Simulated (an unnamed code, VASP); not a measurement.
**NiS4: VASP beside the unnamed code**

```
S Ni
1.0
    -3.74829    3.74829    3.34737
     3.74829   -3.74829    3.34737
     3.74829    3.74829   -3.34737
S Ni
8 2
Direct
  0.35200 0.79500 0.55700
  0.79500 0.73800 0.44300
  0.73800 0.79500 0.94300
  0.79500 0.35200 0.05700
  0.64800 0.20500 0.44300
  0.20500 0.64800 0.94300
  0.26200 0.20500 0.05700
  0.20500 0.26200 0.55700
  0.12500 0.87500 0.25000
  0.87500 0.12500 0.75000
```

Alike in both runs: task single point; functional r2SCAN; k mesh 4 × 4 × 4; no spin polarisation.

|  | VASP | unnamed code |
| --- | --- | --- |
| version | VASP 6.6.1 | unnamed code |
| potentials or method | VASP PAW PBE potentials, release 64 (S, Ni) | PAW plane waves |
| plane-wave cutoff (eV) | 520 | 500 |
| occupations | methfessel-paxton of order 1, width 0.005 eV | cold, width 0.005 eV |
| valence electrons in the cell | 68 | 84 |

VASP gave:

| Property | Result |
| --- | --- |
| gap on the k mesh at the Fermi level (eV) | none |
| pressure (GPa) | -10.4 |
| traceless stress, the component that is largest in VASP (GPa) | -6.39 |
| rms of the force components (eV/Å) | 0.429 |

**Question.** Estimate the unnamed code's values.

**Answer.** gap on the k mesh at the Fermi level (eV): none; pressure (GPa): -10.3; traceless stress, the component that is largest in VASP (GPa): -6.33; rms of the force components (eV/Å): 0.427.

VASP's potentials were made for PBE, not for r2SCAN. Atom by atom the forces differ by 0.005 eV/Å (rms over components). A gap of «none» marks a metal or a gap that the smearing closes. VASP's potentials hold 68 valence electrons a cell and the unnamed code's 84, so a difference there can come from the potentials and not from the codes.
